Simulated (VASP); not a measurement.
Input of a VASP 6.6.1 run:

INCAR

```
PREC = Accurate ; ENCUT = 500
EDIFF = 1E-6 ; ISMEAR = 0
SIGMA = 0.2 ; LREAL = False
LASPH = True ; NELM = 120
ALGO = Normal ; ISIF = 2
LWAVE = False ; LCHARG = True
GGA = PE ; LELF = True
LVHAR = True ; NBANDS = 34
GGA_COMPAT = False
```

KPOINTS

```
regular mesh
0
Gamma
  4 4 4
```

POSCAR

```
Ga3B2As
1.0
    6.9790957153      0.0000000000      0.0000000000
   -3.4895478577      6.0440741849      0.0000000000
    0.0000000000      0.0000000000      2.6237412864
Ga B As
3 2 1
Direct
    0.5000000000      0.0000000000      0.5000000000
    0.0000000000      0.5000000000      0.5000000000
    0.5000000000      0.5000000000      0.5000000000
    0.3333333333      0.6666666667      0.5000000000
    0.6666666667      0.3333333333      0.5000000000
    0.0000000000      0.0000000000      0.0000000000
```

Potentials or basis: VASP PAW PBE potentials, release 64 (Ga_d, B, As).

The run is started by

```bash
$ cat potpaw_PBE.64/Ga_d/POTCAR potpaw_PBE.64/B/POTCAR potpaw_PBE.64/As/POTCAR > POTCAR
$ mpirun -np 1 vasp_std > vasp.out
```

Question: What does it give for the pressure?

Answer: 0.2 GPa.

Question: What does it give for the band gap on the k mesh?

Answer: Zero (bands 25 and 26 overlap by 2.29 eV).

Stress tensor (GPa, compression positive):
```
0.24 0.00 0.00
0.00 0.24 0.00
0.00 0.00 0.12
```

Caveat: the k points lie up to 0.60 Å⁻¹ apart, too coarse for converged energies and pressures of a metal.

Time and hardware: the PBE single point behind this (6 atoms in its input) took 48 s of wall time on one MPI rank of Intel Xeon (Emerald Rapids). The host was shared with other jobs, which can slow a run.
